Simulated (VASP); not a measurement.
Input of a VASP 6.6.1 run:

The input INCAR:

```
SYSTEM = LaScF2
ALGO = Normal ; EDIFF = 1E-6
EDIFFG = -0.01 ; ENCUT = 600
GGA = PE ; IBRION = 2
ISIF = 3 ; ISMEAR = 0
LASPH = .TRUE. ; LCHARG = .FALSE.
LREAL = .FALSE. ; LWAVE = .FALSE.
NELM = 100 ; NSW = 100
PREC = Accurate ; SIGMA = 0.1
```

The input KPOINTS:

```
k-points
0
G
  12 12 6
  0 0 0
```

File POSCAR:

```
LaScF2
1.0
    3.7101415424      0.0000000000      0.0000000000
   -1.8550707712      3.2130768274      0.0000000000
    0.0000000000      0.0000000000      8.7033694387
La Sc F
1 1 2
Direct
    0.0000000000      0.0000000000      0.5000000000
    0.0000000000      0.0000000000      0.0000000000
    0.0000000000      0.0000000000      0.2297889134
    0.0000000000      0.0000000000      0.7702110866
```

Potentials or basis: VASP PAW PBE potentials, release 64 (La, Sc_sv, F).

Launch:

```sh
$ cat potpaw_PBE.64/La/POTCAR potpaw_PBE.64/Sc_sv/POTCAR potpaw_PBE.64/F/POTCAR > POTCAR
$ mpirun -np 1 vasp_std > vasp.out
```

Question: What does it give for the relaxed volume?

Answer: 25.49 Å³/atom.

Question: Predict the relaxed cell.

Answer: a = 3.679 Å, b = 3.679 Å, c = 8.698 Å, α = 90.00°, β = 90.00°, γ = 120.00°.

Final structure:
```xyz
4
Lattice="3.6793 0.0000 0.0000 -1.8397 3.1864 0.0000 0.0000 0.0000 8.6984" Properties=species:S:1:pos:R:3 pbc="T T T"
La    0.0000    0.0000    4.3492
Sc    0.0000    0.0000    0.0000
F     1.8397    3.1864    2.0185
F     0.0000    0.0000    6.6800
```

Time and hardware: the PBE cell relaxation behind this (4 atoms in its input) took 11 min (wall time) on one MPI rank of Intel Xeon 6975P-C (Granite Rapids). The host was shared with other jobs, which can slow a run.
